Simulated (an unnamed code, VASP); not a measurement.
# Two plane-wave programs on SnH2

```
CELL_PARAMETERS angstrom
5.27028 0.00000 0.00000
-2.63514 4.56420 0.00000
0.00000 0.00000 4.71802
ATOMIC_POSITIONS crystal
Sn 0.33333 0.66667 0.02376
Sn 0.66667 0.33333 0.02376
H 0.49947 0.00000 0.74715
H 0.00000 0.49947 0.74715
H 0.50053 0.50053 0.74715
H 0.00000 0.00000 0.07217
```

Alike in both runs: functional PBE; k mesh 3 × 3 × 3; occupations gaussian, width 0.15 eV; no spin polarisation.

The unnamed code relaxed the structure, and its values are those at the end. VASP's run is a single point on that final structure, the one shown.

```csv
,VASP,unnamed code
version,VASP 6.6.1,unnamed code
potentials or method,"VASP PAW PBE potentials, release 64 (Sn_d, H), cutoff 500 eV","scalar-relativistic, plane waves, PAW"
valence electrons in the cell,32,32
```

|  | VASP | unnamed code | unnamed code less VASP |
| --- | --- | --- | --- |
| gap on the k mesh at the Fermi level (eV) | 1.46 | 1.47 | +0.010 |
| least direct gap on the mesh (eV) | 2.13 | 2.13 | +0.004 |
| pressure (GPa) | 0.1 | 0.2 | +0.08 |
| rms of the force components (eV/Å) | 0.004 | 0.009 | +0.0051 |

The k mesh is coarse, so the values compare programs but aren't converged.

Run times:

|  | unnamed code | VASP |
| --- | --- | --- |
| wall time | 22 s | not given |
| run on | 1 thread | 1 core |
| processor | Arm Neoverse V1 | Intel Xeon 8259CL |
| launch command | `dft run input.yaml --threads 1 --pin off --max-ram 2560MiB --backend cpu --events-out ev --progress --plain --runs-dir out` | `mpirun -np 1 vasp_std > vasp.out` |

Each run was timed once on a host shared with other jobs, which can slow it. The unnamed code's time covers its whole relaxation, of 12 steps. The unnamed code was a development build. These times show the scale of the cost.
